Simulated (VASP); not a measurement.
# C in VASP: single point with PBEsol+D3(BJ)

Aim: the single point of C with PBEsol+D3(BJ).

Program: VASP 6.6.1. These are calculated values, not measurements. Logs are shortened: lines on timing, memory, paths and dates and some standing lists are left out, and cuts for length are marked.

## (1) The cell of the first run

The cell holds a sheet with vacuum, 2 atoms: a = 2.458 Å, b = 2.458 Å, c = 23.800 Å, α = 90.00°, β = 90.00°, γ = 120.00°.

## (2) Single point, PBEsol+D3(BJ)

INCAR

```
ALGO = Normal ; DIPOL = 0.5 0.5 0.294
EDIFF = 1E-6 ; ENCUT = 520
GGA = PS ; GGA_COMPAT = F
IDIPOL = 3 ; ISIF = 2
ISMEAR = 0 ; IVDW = 12
LASPH = T ; LCHARG = F
LDIPOL = T ; LREAL = F
LWAVE = F ; NBANDS = 11
NELM = 120 ; NELMDL = -8
PREC = Accurate ; SIGMA = 0.03
```

KPOINTS

```
k-points
0
Gamma
  18 18 1
```

POSCAR

```
C
1.0
    2.4583702632      0.0000000000      0.0000000000
   -1.2291851316      2.1290110998      0.0000000000
    0.0000000000      0.0000000000     23.8000000000
C
2
Direct
    0.3333333333      0.6666666667      0.2941176471
    0.6666666667      0.3333333333      0.2941176471
```

Potentials or basis: VASP PAW PBE potentials, release 64 (C).

Started as:

```
$ cat potpaw_PBE.64/C/POTCAR > POTCAR
$ mpirun -np 1 vasp_std > vasp.out
```

OUTCAR:

```text
EDIFF = 1E-6
   ENCUT = 520
   GGA = PS
   ISIF = 2
   ISMEAR = 0
   IVDW = 12
   LASPH = T
   LREAL = F
   NELM = 120
   NELMDL = -8
   PREC = Accurate
 IVDW          = 12

 ion  position               nearest neighbor table
   1  0.333  0.667  0.294-   2 1.42   2 1.42   2 1.42
   2  0.667  0.333  0.294-   1 1.42   1 1.42   1 1.42

  LATTYP: Found a hexagonal cell.
 ALAT       =     2.4583702632
 C/A-ratio  =     9.6812104980

  Lattice vectors:

 A1 = (   2.4583702632,   0.0000000000,   0.0000000000)
 A2 = (  -1.2291851316,   2.1290110998,   0.0000000000)
 A3 = (   0.0000000000,   0.0000000000,  23.8000000000)

Analysis of symmetry for initial positions (statically):
=====================================================================
 Subroutine PRICEL returns:
 Original cell was already a primitive cell.

 Routine SETGRP: Setting up the symmetry group for a
 hexagonal supercell.

 Subroutine GETGRP returns: Found 24 space group operations
 (whereof 12 operations were pure point group operations)
 out of a pool of 24 trial point group operations.

The static configuration has the point symmetry C_6v.
 The point group associated with its full space group is D_6h.

Analysis of symmetry for dynamics (positions and initial velocities):
=====================================================================
 Subroutine PRICEL returns:
 Original cell was already a primitive cell.

 Routine SETGRP: Setting up the symmetry group for a
 hexagonal supercell.

 Subroutine GETGRP returns: Found 24 space group operations
 (whereof 12 operations were pure point group operations)
 out of a pool of 24 trial point group operations.

The dynamic configuration has the point symmetry C_6v.
 The point group associated with its full space group is D_6h.

 Subroutine INISYM returns: Found 24 space group operations
 (whereof 12 operations are pure point group operations),
 and found     1 'primitive' translations

----------------------------------------------------------------------------------------

                                     Primitive cell

  volume of cell :     124.5668

  direct lattice vectors                    reciprocal lattice vectors
     2.458370263  0.000000000  0.000000000     0.406773550  0.234850819  0.000000000
    -1.229185132  2.129011100  0.000000000     0.000000000  0.469701638  0.000000000
     0.000000000  0.000000000 23.800000000     0.000000000  0.000000000  0.042016807

  length of vectors
[... 98 lines left out ...]
   EFERMI_NEDOS =   21; number of points for ismear=-14 and -15
   IALGO  =     38    algorithm
   IMIX   =      4    mixing-type and parameters
     AMIX     =   0.40;   BMIX     =  1.00
     AMIX_MAG =   1.60;   BMIX_MAG =  1.00
  volume/ion in A,a.u.               =      62.28       420.31
  Fermi-wavevector in a.u.,A,eV,Ry     =   0.655598  1.238900  5.847898  0.429808
  Thomas-Fermi vector in A             =   1.726524
   LORBIT       =      0    0 simple, 1 ext, 2 COOP (PROOUT), +10 PAW based schemes
   GGA     = PS    functional components
   LHFCALC =     F    Hartree Fock is set to
   AEXX    =    0.0000 exact exchange contribution
   IVDW    =    12    specifies the selected vdW correction
   LEPSILON=     F    determine dielectric tensor
   LRPA    =     F    only Hartree local field effects (RPA)
 non-spin polarized calculation
 Gauss-broadening in eV      SIGMA  =   0.03
  energy-cutoff  :      520.00
  volume of cell :      124.57
 maximum number of plane-waves:      3406
   NGX =  9   NGY =  9   NGZ = 89

 dipolmoment           0.000000      0.000000     -0.000000 electrons x Angstroem

 number of electron       7.9999997 magnetization

 dipolmoment           0.000000      0.000000      0.000002 electrons x Angstroem

 Free energy of the ion-electron system (eV)
  ---------------------------------------------------
  ext. energy  EPLUGINS =         0.00000000
  ---------------------------------------------------
  free energy    TOTEN  =       -19.28205848 eV

  energy without entropy =      -19.28184952  energy(sigma->0) =      -19.28195400

 E-fermi :  -3.0332     XC(G=0):  -1.8289

 val. band max:       -3.0331897428   @ k =   0.3333   0.3333   0.0000
 cond. band min:      -3.0331897375   @ k =   0.3333   0.3333   0.0000
 fundamental gap:      0.0000000053
 Fermi energy:        -3.0331897400

 k-point     1 :       0.0000    0.0000    0.0000
  band No.  band energies     occupation
      1     -22.5919      2.00000
      2     -10.7446      2.00000
      3      -6.0359      2.00000
      4      -6.0359      2.00000
      5       0.3420      0.00000
      6       1.1173      0.00000
      7       1.3454      0.00000
      8       1.9501      0.00000
      9       2.2832      0.00000
     10       3.4049      0.00000
     11       3.8363      0.00000
[... 309 lines left out ...]
 k-point    24 :       0.3889    0.1111    0.0000
  band No.  band energies     occupation
      1     -17.8668      2.00000
      2     -15.2595      2.00000
      3     -10.2913      2.00000
      4      -5.5926      2.00000
      5      -0.9011      0.00000
      6       5.6755      0.00000
      7       6.9510      0.00000
      8       7.7545      0.00000
      9       8.1950      0.00000
     10       8.6789      0.00000
     11       9.0736      0.00000

 [... further k-points ...]

------------------------ aborting loop because EDIFF is reached ----------------------------------------

 vacuum level on the upper side and lower side of the slab       (xc-potential included)        -0.010        -0.010

 Edisp (eV)   -0.09822

 E8    (eV) :    -0.0506

  FORCE on cell =-STRESS in cart. coord.  units (eV):
  Direction    XX          YY          ZZ          XY          YZ          ZX
  --------------------------------------------------------------------------------------
  -------------------------------------------------------------------------------------
  Total       0.12286     0.12286    -0.01065    -0.00000     0.00000     0.00000
  in kB       1.58019     1.58019    -0.13698    -0.00000     0.00000     0.00000
  external pressure =        1.01 kB  Pullay stress =        0.00 kB

 VOLUME and BASIS-vectors are now :
 -----------------------------------------------------------------------------
  energy-cutoff  :      520.00
  volume of cell :      124.57
      direct lattice vectors                 reciprocal lattice vectors
     2.458370263  0.000000000  0.000000000     0.406773550  0.234850819  0.000000000
    -1.229185132  2.129011100  0.000000000     0.000000000  0.469701638  0.000000000
     0.000000000  0.000000000 23.800000000     0.000000000  0.000000000  0.042016807

 POSITION                                       TOTAL-FORCE (eV/Angst)
 -----------------------------------------------------------------------------------
     -0.00000      1.41934      7.00000        -0.000000      0.000000      0.000000
      1.22919      0.70967      7.00000         0.000000      0.000000     -0.000000
 -----------------------------------------------------------------------------------
    total drift:                                0.000000      0.000000      0.000019

  FREE ENERGIE OF THE ION-ELECTRON SYSTEM (eV)
  ---------------------------------------------------
  free  energy   TOTEN  =       -19.3802775617 eV

  energy  without entropy=      -19.3800686026  energy(sigma->0) =      -19.38017308

 vacuum level on the upper side and lower side of the slab         1.261         1.261
```

OSZICAR:

```text
N       E                     dE             d eps       ncg     rms          rms(c)
DAV:   1     0.554085570359E+02    0.55409E+02   -0.32649E+03   846   0.517E+02
[... 14 lines left out ...]
DAV:  16    -0.192812884585E+02   -0.31290E-03   -0.23854E-05  1067   0.238E-02    0.804E-03
DAV:  17    -0.192818741444E+02   -0.58569E-03   -0.73696E-05   936   0.294E-02    0.704E-03
DAV:  18    -0.192820221869E+02   -0.14804E-03   -0.10081E-05   944   0.106E-02    0.252E-03
DAV:  19    -0.192820426028E+02   -0.20416E-04   -0.11895E-06   970   0.421E-03    0.193E-03
DAV:  20    -0.192820560945E+02   -0.13492E-04   -0.21960E-07   939   0.198E-03    0.247E-04
DAV:  21    -0.192820575313E+02   -0.14368E-05   -0.58331E-09  1023   0.379E-04    0.169E-04
DAV:  22    -0.192820584760E+02   -0.94473E-06   -0.10430E-08   904   0.305E-04
   1 F= -.19380278E+02 E0= -.19380173E+02  d E =-.208959E-03
```

It took 76 s on 1 thread of Intel Xeon 8481C, shared host; peak memory 0.24 GiB.

Results:

```
Free energy                : -19.3803 eV
Band gap on the k mesh     : zero (filled and empty bands touch)
Dispersion energy per atom : -0.049 eV
```

Caveat: the PAW data sets were made with another functional, which shifts forces and pressure a little.
